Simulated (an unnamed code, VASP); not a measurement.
# Ta3H in VASP and in the unnamed code

INCAR

```
SYSTEM = Ta3H
PREC = Accurate
ENCUT = 520
EDIFF = 1E-6
ISMEAR = 0
SIGMA = 0.1
LREAL = .False.
LASPH = .True.
NELM = 100
ALGO = Normal
ISIF = 2
LWAVE = .False.
LCHARG = .True.
LDIPOL = .True.
IDIPOL = 3
DIPOL = 0.5 0.5 0.319
GGA = CA
LELF = .True.
LVHAR = .True.
LVACPOTAV = .True.
NBANDS = 44
```

File KPOINTS:

```
regular mesh
0
Gamma
  6 6 1
  0 0 0
```

POSCAR

```
Ta3H
1.0
    4.6002247492      0.0000000000      0.0000000000
   -2.3001123746      3.9839114959      0.0000000000
    0.0000000000      0.0000000000     22.4017722044
Ta H
6 2
Direct
    0.6666666667      0.3333333333      0.1785573018
    0.3333333333      0.6666666667      0.2204743848
    0.0000000000      0.0000000000      0.2623914678
    0.6666666667      0.3333333333      0.3016814391
    0.3333333333      0.6666666667      0.3385386112
    0.0000000000      0.0000000000      0.3750494438
    0.2626846112      0.6666666667      0.4379908926
    0.4039820555      0.6666666667      0.4379908926
```

Input for the unnamed code:

```yaml
crystal:
  lattice:
    - [4.6002247492, 0.0, 0.0]
    - [-2.3001123746, 3.9839114959, 0.0]
    - [0.0, 0.0, 22.4017722044]
  atoms:
    - { symbol: Ta, position: [0.6666666667, 0.3333333333, 0.1785573018] }
    - { symbol: Ta, position: [0.3333333333, 0.6666666667, 0.2204743848] }
    - { symbol: Ta, position: [0.0, 0.0, 0.2623914678] }
    - { symbol: Ta, position: [0.6666666667, 0.3333333333, 0.3016814391] }
    - { symbol: Ta, position: [0.3333333333, 0.6666666667, 0.3385386112] }
    - { symbol: Ta, position: [0.0, 0.0, 0.3750494438] }
    - { symbol: H, position: [0.2626846112, 0.6666666667, 0.4379908926] }
    - { symbol: H, position: [0.4039820555, 0.6666666667, 0.4379908926] }
basis:
  ecutwfc: 420
kpoints:
  mp_grid: { grid: [6, 6, 1] }
hamiltonian:
  xc: lda
  pseudopotentials: { kind: paw, paw: { folder: soft_1 } }
scf:
  occupations: { method: gaussian, width: 0.1 }
output:
  forces: true
  eigenvalues: true
efield:
  axis: 3
  dipole_correction: true
  ramp_width: 0.04
```

Alike in both runs: task single point; functional LDA; k mesh 6 × 6 × 1; occupations gaussian, width 0.1 eV; no spin polarisation.

|  | VASP | unnamed code |
| --- | --- | --- |
| version | VASP 6.6.1 | unnamed code |
| potentials or method | VASP PAW LDA potentials, release 64 (Ta_pv, H) | scalar-relativistic, plane waves, PAW |
| plane-wave cutoff (eV) | 520 | 420 |
| valence electrons in the cell | 68 | 80 |

The unnamed code gave:

```
gap on the k mesh at the Fermi level (eV)  : none
rms of the force components (eV/Å)         : 2.124
work function, face that differs most (eV) : 3.12
```

Task: What did VASP give for the same quantities?

Result: gap on the k mesh at the Fermi level (eV): none; rms of the force components (eV/Å): 2.138; work function, face that differs most (eV): 3.13.

The unnamed code warns that its potentials were made for another functional, while VASP's fit it. LDA's correlation is that of Perdew and Zunger in VASP and of Perdew and Wang (1992) in the unnamed code. Atom by atom the forces differ by 0.028 eV/Å (rms over components). A gap of «none» marks a metal or a gap that the smearing closes. VASP's potentials hold 68 valence electrons a cell and the unnamed code's 80, so a difference there can come from the potentials and not from the codes. The unnamed code's warnings: vacuum below fermi.

Neither program's run includes spin-orbit coupling.

How long it took:

|  | VASP | unnamed code |
| --- | --- | --- |
| wall time | not given | 40 s |
| run on | 1 core | 1 thread |
| processor | Intel Xeon 6975P-C (Granite Rapids) | Arm Neoverse V2 |
| launch command | `mpirun -np 1 vasp_std > vasp.out` | `dft run input.yaml --threads 1 --pin off --max-ram 3072MiB --backend cpu --events-out ev --progress --plain --runs-dir out` |

Each time is that of a single run on a host shared with other jobs, which can slow it. A time includes anything else that the run computed. The unnamed code was a development build.
